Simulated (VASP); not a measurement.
Runs of VASP 6.6.1 on Tb. The structure is that of space group Im-3m (No. 229), or close to it. The cells are those of the table. This isn't the form of Tb at room conditions, which is hcp.

| task | cell | k mesh for the DOS | occupations for the DOS | gap on the mesh (eV) | pressure (GPa) | moment (μB) |
| --- | --- | --- | --- | --- | --- | --- |
| single point | a = 3.490 Å, angles 109.5°, 1 atom | 20 × 20 × 20 | tetrahedron | - | - | 5.90 |
| electric field gradients | a = 3.514 Å, angles 109.5°, 1 atom | - | - | none | -0.3 | 5.90 |
| single point | a = 3.536 Å, angles 109.5°, 1 atom | - | - | none | (a) | 5.90 |
| electric field gradients | a = 3.490 Å, angles 109.5°, 1 atom | - | - | none | 0.2 | 5.90 |

Alike in all rows: level PBE; potentials or basis VASP PAW PBE potentials, release 64 (Tb); spin collinear, ferromagnetic start; k mesh 13 × 13 × 13; cutoff (eV) 520; smearing fermi-dirac 0.08 eV.

Problem. Estimate the missing entries.

Solution. (a) -0.8.

Caveats: the magnetic or orbital state may not be the lowest; spin-orbit coupling is left out, which moves the levels of the heavy elements; semilocal functionals describe open f shells poorly, which spoils levels, moments and volumes; tetrahedron occupations give inexact forces and stress in metals (at least some runs).

A k mesh can miss the band edges, and the runs leave out spin-orbit coupling on Tb.

A gap of «none» marks levels without a gap at the run's occupations.

Timing: 4 timed runs behind this took 2.7 to 5.2 min of wall time each, on one MPI rank of Intel Xeon 6975P-C (Granite Rapids). Of these: PBE single point, 2.7 min. Launch command: `mpirun -np 1 vasp_std > vasp.out`. The hosts were shared with other jobs.
